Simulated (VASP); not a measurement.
## SiSe: single point with PBE

SiSe:

```
CELL_PARAMETERS angstrom
3.52181 0.00000 0.00000
-1.76090 3.04997 0.00000
0.00000 0.00000 3.52527
ATOMIC_POSITIONS crystal
Si 0.66667 0.33333 0.50000
Se 0.00000 0.00000 0.00000
```

```yaml
Program: VASP 6.6.1
Task: single point
Functional: PBE
Potentials_or_basis: VASP PAW PBE potentials, release 64 (Si, Se)
Cutoff: 500 eV
k_mesh: 9 × 9 × 7
Occupations: fermi-dirac, width 0.05 eV
Spin: no spin polarisation
```

| Item | Value |
| --- | --- |
| Pressure | 4.1 GPa |
| Band gap on the k mesh | zero (bands 5 and 6 overlap by 3.31 eV) |

Stress tensor (GPa, compression positive):
```
3.34 0.00 0.00
0.00 3.34 0.00
0.00 0.00 5.73
```

Levels at points of the mesh, in eV from the Fermi level:
```tsv
k point	band 3	band 4	band 5	band 6	band 7	band 8
(0.00, 0.00, 0.00)	-4.04	-2.01	-2.01	2.83	2.83	3.18
```

Wall time 25 s on 1 thread of Intel Xeon 8481C, with other jobs on the host, peak memory 0.18 GiB.

Caveat: the cell stands under pressure.
